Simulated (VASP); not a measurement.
Write the native input for VASP 6.6.1 that does the following.

- Task: single point
- Functional: PBEsol
- Potentials or basis: VASP PAW PBE potentials, release 64 (Cd, Se)
- Cutoff: 400 eV
- k mesh: 6 × 6 × 4
- Occupations: fermi-dirac, width 0.05 eV
- Spin: no spin polarisation
- Dipole correction: no
- Further INCAR settings: ALGO = Normal; EDIFF = 1e-06; NBANDS = 26

The structure of CdSe lies in POSCAR:

```
CdSe
1.0
    4.1235012202      0.0000002887      0.0000000000
   -2.0617508601      3.5710566649      0.0000000000
    0.0000000000      0.0000000000      7.2866575323
Cd Se
2 2
Direct
    0.3333330000      0.6666670000      0.0089520000
    0.6666670000      0.3333330000      0.5089520000
    0.3333330000      0.6666670000      0.3670480000
    0.6666670000      0.3333330000      0.8670480000
```

These files were run (other wordings do the same):

INCAR

```
SYSTEM = CdSe
PREC = Accurate
ENCUT = 400
EDIFF = 1E-6
ISMEAR = -1
SIGMA = 0.05
LREAL = .FALSE.
LASPH = .TRUE.
NELM = 120
ALGO = Normal
ISIF = 2
LWAVE = .FALSE.
LCHARG = .FALSE.
GGA = PS
NBANDS = 26
GGA_COMPAT = .FALSE.
```

KPOINTS

```
Automatic mesh
0
G
  6 6 4
  0 0 0
```

Potentials or basis: VASP PAW PBE potentials, release 64 (Cd, Se).

The run is started by

```bash
$ cat potpaw_PBE.64/Cd/POTCAR potpaw_PBE.64/Se/POTCAR > POTCAR
$ mpirun -np 1 vasp_std > vasp.out
```

It gave:

The pressure is 2.5 GPa, the largest force is 0.008 eV/Å and the band gap on the k mesh is 0.38 eV.

Caveat: semilocal functionals underestimate gaps, and a narrow one can read as zero; the PAW data sets were made with another functional, which shifts forces and pressure a little.

Run time: 39 s on 1 thread of Intel Xeon 8481C, on a shared host, peak memory 0.2 GiB.
